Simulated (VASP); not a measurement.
# Nb20H (a cell with a defect) in VASP: single point with LDA

Aim: the single point of Nb20H (a cell with a defect) with LDA.

Program: VASP 6.6.1. These are calculated values, not measurements. Logs are shortened: lines on timing, memory, paths and dates and some standing lists are left out, and cuts for length are marked.

### Step 1. The cell of the first run

The cell holds a defect, 21 atoms: a = 7.078 Å, b = 7.078 Å, c = 7.078 Å, α = 80.92°, β = 80.92°, γ = 80.92°.

### Step 2. Single point, LDA

INCAR

```
ALGO = Normal
EDIFF = 1E-6
ENCUT = 400
GGA_COMPAT = False
ISIF = 2
ISMEAR = 0
LASPH = True
LCHARG = True
LELF = True
LREAL = False
LVHAR = True
LWAVE = False
NBANDS = 146
NELM = 120
PREC = Accurate
SIGMA = 0.1
```

KPOINTS

```
k-points
0
Gamma
  3 3 3
```

POSCAR

```
Nb20H
1.0
   -4.8714952684     -4.8714952684      1.6238317561
   -4.8714952684      1.6238317561     -4.8714952684
    1.6238317561     -4.8714952684     -4.8714952684
Nb H
20 1
Direct
    0.7998403745      0.7909167284      0.7962171543
    0.4011640969      0.8991792065      0.9001722281
    0.9008201093      0.3988370701      0.8998190819
    0.9005733473      0.8994160537      0.3999970117
    0.5971283332      0.5993545491      0.5967900901
    0.1987775204      0.6990480976      0.6994359149
    0.6975832291      0.2054859124      0.6920877398
    0.2993619248      0.3006565478      0.8004081366
    0.7002963489      0.6992913186      0.1997520364
    0.3001595751      0.8011960876      0.3010927075
    0.8003876911      0.3016925541      0.2984568433
    0.3987868494      0.4012052034      0.4000029545
   -0.0012005862      0.4998289983      0.4988995608
    0.4982965735     -0.0004024124      0.5015193519
    0.1007009189      0.0996941952      0.6002400472
    0.4993517936      0.5006248627     -0.0004128814
    0.1009555943      0.6012220147      0.1005620806
    0.5944987813      0.1024190156      0.1078964919
    0.2006451092      0.2028700934      0.2032023322
    0.0090702746      0.0001709537      0.0037686170
    0.7758938666      1.0240830639     -0.1000010619
```

Potentials or basis: VASP PAW LDA potentials, release 64 (Nb_sv, H).

Started as:

```bash
cat potpaw_LDA.64/Nb_sv/POTCAR potpaw_LDA.64/H/POTCAR > POTCAR
mpirun -np 1 vasp_std > vasp.out
```

OUTCAR:

```text
EDIFF = 1E-6
   ENCUT = 400
   ISIF = 2
   ISMEAR = 0
   LASPH = True
   LREAL = False
   NELM = 120
   PREC = Accurate

 ion  position               nearest neighbor table
   1  0.800  0.791  0.796-  21 1.88   3 2.77   5 2.78   6 2.80   4 2.80   2 2.82   9 2.83   7 2.91
                            20 2.93
   2  0.401  0.899  0.900-  20 2.77  16 2.80  14 2.80   1 2.82  10 2.82   8 2.82   6 2.83  18 2.83

   3  0.901  0.399  0.900-   1 2.77   8 2.80  11 2.80  20 2.82  13 2.82  16 2.82  17 2.83   7 2.83

   4  0.901  0.899  0.400-   1 2.80  20 2.80  10 2.81  13 2.81   9 2.82  15 2.82  14 2.83  11 2.83

   5  0.597  0.599  0.597-   7 2.77  12 2.78   1 2.78   9 2.80   6 2.80  14 2.81  13 2.82  16 2.83

   6  0.199  0.699  0.699-   1 2.80   8 2.80   5 2.80  10 2.81  13 2.81  15 2.81  17 2.82   2 2.83

   7  0.698  0.205  0.692-  21 1.89   5 2.77  11 2.77  14 2.79   8 2.80  15 2.83   3 2.83   1 2.91
                            18 2.92
   8  0.299  0.301  0.800-   3 2.80   6 2.80   7 2.80  16 2.81  15 2.81  12 2.82   2 2.82  19 2.83

   9  0.700  0.699  0.200-  11 2.80   5 2.80  16 2.81  17 2.81   4 2.82  10 2.82   1 2.83  18 2.83

  10  0.300  0.801  0.301-  14 2.80   6 2.81   4 2.81  12 2.81  17 2.81   9 2.82   2 2.82  19 2.82
[... 9 lines left out ...]
  15  0.101  0.100  0.600-  14 2.80  19 2.80   8 2.81   6 2.81   4 2.82  13 2.82  20 2.83   7 2.83

  16  0.499  0.501  1.000-   2 2.80  17 2.80  18 2.80   8 2.81   9 2.81  12 2.82   3 2.82   5 2.83

  17  0.101  0.601  0.101-  20 2.80  16 2.80  19 2.80  13 2.81  10 2.81   9 2.81   6 2.82   3 2.83

  18  0.594  0.102  0.108-  21 1.89  19 2.77  14 2.77  11 2.79  16 2.80   9 2.83   2 2.83  20 2.91
                             7 2.92
  19  0.201  0.203  0.203-  18 2.77  12 2.78  20 2.78  15 2.80  17 2.80  11 2.81  10 2.82   8 2.83

  20  0.009  0.000  0.004-  21 1.88   2 2.77  19 2.78  17 2.80   4 2.80   3 2.82  15 2.83  18 2.91
                             1 2.93
  21  0.776  0.024  0.900-   1 1.88  20 1.88  18 1.89   7 1.89

  LATTYP: Found a trigonal (rhomboedric) cell.
 ALAT       =     7.0781185263
 COS(alpha) =     0.1578947368

  Lattice vectors:

 A1 = (  -4.8714952684,  -4.8714952684,   1.6238317561)
 A2 = (  -4.8714952684,   1.6238317561,  -4.8714952684)
 A3 = (   1.6238317561,  -4.8714952684,  -4.8714952684)

Analysis of symmetry for initial positions (statically):
=====================================================================
 Subroutine PRICEL returns:
 Original cell was already a primitive cell.

 Routine SETGRP: Setting up the symmetry group for a
 trigonal (rhombohedral) supercell.

 Subroutine GETGRP returns: Found  1 space group operations
 (whereof  1 operations were pure point group operations)
 out of a pool of 12 trial point group operations.

The static configuration has the point symmetry C_1 .

Analysis of symmetry for dynamics (positions and initial velocities):
=====================================================================
 Subroutine PRICEL returns:
 Original cell was already a primitive cell.

 Routine SETGRP: Setting up the symmetry group for a
 trigonal (rhombohedral) supercell.

 Subroutine GETGRP returns: Found  1 space group operations
 (whereof  1 operations were pure point group operations)
 out of a pool of 12 trial point group operations.

The dynamic configuration has the point symmetry C_1 .

 Subroutine INISYM returns: Found  1 space group operations
 (whereof  1 operations are pure point group operations),
 and found     1 'primitive' translations

----------------------------------------------------------------------------------------

                                     Primitive cell

  volume of cell :     342.5414

  direct lattice vectors                    reciprocal lattice vectors
    -4.871495268 -4.871495268  1.623831756    -0.092374102 -0.092374102  0.061582735
    -4.871495268  1.623831756 -4.871495268    -0.092374102  0.061582735 -0.092374102
     1.623831756 -4.871495268 -4.871495268     0.061582735 -0.092374102 -0.092374102

  length of vectors
     7.078118526  7.078118526  7.078118526     0.144424314  0.144424314  0.144424314

  position of ions in fractional coordinates (direct lattice)
     0.799840375  0.790916728  0.796217154
     0.401164097  0.899179207  0.900172228
     0.900820109  0.398837070  0.899819082
     0.900573347  0.899416054  0.399997012
     0.597128333  0.599354549  0.596790090
     0.198777520  0.699048098  0.699435915
[... 13 lines left out ...]
     0.009070275  0.000170954  0.003768617
     0.775893867  0.024083064  0.899998938

  ion indices of the primitive-cell ions
   primitive index   ion index
                 1           1
                 2           2
                 3           3
                 4           4
                 5           5
                 6           6
[... 13 lines left out ...]
                20          20
                21          21

----------------------------------------------------------------------------------------

 KPOINTS: k-points

Automatic generation of k-mesh.
 Grid dimensions read from file:
 generate k-points for:    3    3    3

 Generating k-lattice:

  Cartesian coordinates                     Fractional coordinates (reciprocal lattice)
    -0.030791367 -0.030791367  0.020527578     0.333333333  0.000000000  0.000000000
    -0.030791367  0.020527578 -0.030791367     0.000000000  0.333333333  0.000000000
     0.020527578 -0.030791367 -0.030791367     0.000000000  0.000000000  0.333333333

  Length of vectors
     0.048141438  0.048141438  0.048141438

  Shift w.r.t. Gamma in fractional coordinates (k-lattice)
     0.000000000  0.000000000  0.000000000

 Subroutine IBZKPT returns following result:
 ===========================================

 Found     14 irreducible k-points:

 Following reciprocal coordinates:
            Coordinates               Weight
  0.000000  0.000000  0.000000      1.000000
  0.333333 -0.000000 -0.000000      2.000000
 -0.000000  0.333333  0.000000      2.000000
 -0.000000 -0.000000  0.333333      2.000000
  0.333333  0.333333 -0.000000      2.000000
 -0.333333  0.000000 -0.333333      2.000000
  0.000000  0.333333  0.333333      2.000000
 -0.333333  0.333333  0.000000      2.000000
  0.333333  0.000000 -0.333333      2.000000
  0.000000 -0.333333  0.333333      2.000000
  0.333333  0.333333  0.333333      2.000000
 -0.333333  0.333333  0.333333      2.000000
  0.333333 -0.333333  0.333333      2.000000
  0.333333  0.333333 -0.333333      2.000000
   k-points           NKPTS =     14   k-points in BZ     NKDIM =     14   number of bands    NBANDS=    146
   number of dos      NEDOS =    301   number of ions     NIONS =     21
   total plane-waves  NPLWV = 110592
   dimension x,y,z NGX =    48 NGY =   48 NGZ =   48
   dimension x,y,z NGXF=    96 NGYF=   96 NGZF=   96
   ions per type =              20   1
   NGX,Y,Z   is equivalent  to a cutoff of  11.27, 11.27, 11.27 a.u.
   NGXF,Y,Z  is equivalent  to a cutoff of  22.55, 22.55, 22.55 a.u.
 SYSTEM =  unknown system
   PREC   = accura    normal or accurate (medium, high low for compatibility)
   ISTART =      0    job   : 0-new  1-cont  2-samecut
   ICHARG =      2    charge: 1-file 2-atom 10-const
   ISPIN  =      1    spin polarized calculation?
   LNONCOLLINEAR =      F non collinear calculations
   LSORBIT =      F    spin-orbit coupling
   LASPH  =      T    aspherical Exc in radial PAW
   ENCUT  =  400.0 eV  29.40 Ry    5.42 a.u.  11.54 11.54 11.54*2*pi/ulx,y,z
   NELM   =    120;   NELMIN=  2; NELMDL= -5     # of ELM steps
   EDIFF  = 0.1E-05   stopping-criterion for ELM
   LREAL  =      F    real-space projection
   EDIFFG = 0.1E-04   stopping-criterion for IOM
   NSW    =      0    number of steps for IOM
   IBRION =     -1    ionic relax: 0-MD 1-quasi-New 2-CG
   NFREE  =      0    steps in history (QN), initial steepest desc. (CG)
   ISIF   =      2    stress and relaxation
   ISYM   =      2    0-nonsym 1-usesym 2-fastsym
   POTIM  = 0.5000    time-step for ionic-motion
   TEBEG  =    0.0;   TEEND  =   0.0 temperature during run
   PSTRESS=    0.0 pullay stress
   NELECT =     261.0000    total number of electrons
   NUPDOWN=      -1.0000    fix difference up-down
   EMIN   =  10.00;   EMAX   =-10.00  energy-range for DOS
   EFERMI =   0.00;   METHOD = LEGACY
   ISMEAR =     0;   SIGMA  =   0.10  broadening in eV -4-tet -1-fermi 0-gaus
   EFERMI_NEDOS =   21; number of points for ismear=-14 and -15
   IALGO  =     38    algorithm
   IMIX   =      4    mixing-type and parameters
     AMIX     =   0.40;   BMIX     =  1.00
     AMIX_MAG =   1.60;   BMIX_MAG =  1.00
  volume/ion in A,a.u.               =      16.31       110.08
  Fermi-wavevector in a.u.,A,eV,Ry     =   1.495262  2.825636 30.420022  2.235809
  Thomas-Fermi vector in A             =   2.607429
   LORBIT       =      0    0 simple, 1 ext, 2 COOP (PROOUT), +10 PAW based schemes
   GGA     = CA    functional components
   LHFCALC =     F    Hartree Fock is set to
   AEXX    =    0.0000 exact exchange contribution
   IVDW    =     0    specifies the selected vdW correction
   LEPSILON=     F    determine dielectric tensor
   LRPA    =     F    only Hartree local field effects (RPA)
 non-spin polarized calculation
 Gauss-broadening in eV      SIGMA  =   0.10
  energy-cutoff  :      400.00
  volume of cell :      342.54
 maximum number of plane-waves:      6243
 NGX is ok and might be reduce to    48

 number of electron     261.0000001 magnetization

 Free energy of the ion-electron system (eV)
  ---------------------------------------------------
  ext. energy  EPLUGINS =         0.00000000
  ---------------------------------------------------
  free energy    TOTEN  =      -229.25883243 eV

  energy without entropy =     -229.13306663  energy(sigma->0) =     -229.19594953

 E-fermi :  11.7893     XC(G=0): -13.0031

 val. band max:       11.7889035113   @ k =   0.3333   0.3333  -0.3333
 cond. band min:      11.7961996811   @ k =  -0.3333   0.3333   0.0000
 fundamental gap:      0.0072961698
 Fermi energy:        11.7893175357

 k-point     1 :       0.0000    0.0000    0.0000
  band No.  band energies     occupation
      1     -42.2526      2.00000
      2     -42.0524      2.00000
      3     -42.0507      2.00000
      4     -42.0349      2.00000
      5     -42.0294      2.00000
      6     -42.0155      2.00000
[... 2019 lines left out ...]
    141      13.3443      0.00000
    142      13.4028      0.00000
 [bands above 142 left out]

------------------------ aborting loop because EDIFF is reached ----------------------------------------

  FORCE on cell =-STRESS in cart. coord.  units (eV):
  Direction    XX          YY          ZZ          XY          YZ          ZX
  --------------------------------------------------------------------------------------
  -------------------------------------------------------------------------------------
  Total        1.9861773      1.9806263      1.9817946     -0.7436628     -0.7505994     -0.7435306
  in kB        9.2899960      9.2640322      9.2694966     -3.4783521     -3.5107972     -3.4777341
  external PRESSURE =       9.2745082 kB  Pullay stress =       0.0000000 kB

 VOLUME and BASIS-vectors are now :
 -----------------------------------------------------------------------------
  energy-cutoff  :      400.00
  volume of cell :      342.54
      direct lattice vectors                 reciprocal lattice vectors
    -4.871495268 -4.871495268  1.623831756    -0.092374102 -0.092374102  0.061582735
    -4.871495268  1.623831756 -4.871495268    -0.092374102  0.061582735 -0.092374102
     1.623831756 -4.871495268 -4.871495268     0.061582735 -0.092374102 -0.092374102

 POSITION                                       TOTAL-FORCE (eV/Angst)
 -----------------------------------------------------------------------------------
     -6.45644     -6.49087     -6.43291        -0.001407      0.001785     -0.003430
     -4.87289     -4.87934     -8.11411        -0.003276     -0.001573     -0.000572
     -4.87012     -8.12416     -4.86362         0.003139      0.000626      0.001645
     -8.11911     -4.87522     -4.86770        -0.000220      0.001359     -0.001274
     -4.85957     -4.84292     -4.85738        -0.000161      0.000206     -0.000184
     -3.23799     -3.24051     -6.48993        -0.001423     -0.001340     -0.000777
[... 13 lines left out ...]
     -0.03890     -0.06227     -0.00446         0.002074      0.003123     -0.001321
     -2.43564     -8.12500     -3.24174        -0.000176      0.000563     -0.000539
 -----------------------------------------------------------------------------------
    total drift:                                0.000304     -0.000226     -0.000322

  FREE ENERGIE OF THE ION-ELECTRON SYSTEM (eV)
  ---------------------------------------------------
  free  energy   TOTEN  =      -229.2588324298 eV

  energy  without entropy=     -229.1330666259  energy(sigma->0) =     -229.19594953
```

Run time: 12 min. Hardware: 1 thread of Oxide Virtual Turin-like, shared host; peak memory 0.42 GiB.

Results:

```yaml
Free_energy: -229.2588 eV
Pressure: 0.9 GPa
Largest_force: 0.007 eV/Å
Band_gap_on_the_k_mesh: zero (an odd number of electrons rules out a gap without spin polarisation)
```

Forces on the atoms (eV/Å):
```
Nb  -0.001  0.002 -0.003
Nb  -0.003 -0.002 -0.001
Nb   0.003  0.001  0.002
Nb   0.000  0.001 -0.001
Nb   0.000  0.000  0.000
Nb  -0.001 -0.001 -0.001
Nb   0.003 -0.006 -0.001
Nb   0.000  0.000  0.001
Nb  -0.002  0.002  0.000
Nb   0.000 -0.002  0.001
Nb  -0.002 -0.001  0.002
Nb   0.000  0.003 -0.003
Nb   0.001  0.000  0.002
Nb   0.001 -0.003  0.000
Nb   0.002  0.001 -0.002
Nb  -0.001  0.000  0.000
Nb   0.002  0.001  0.001
Nb  -0.003  0.000  0.007
Nb   0.001  0.001 -0.001
Nb   0.002  0.003 -0.001
H    0.000  0.001 -0.001
```
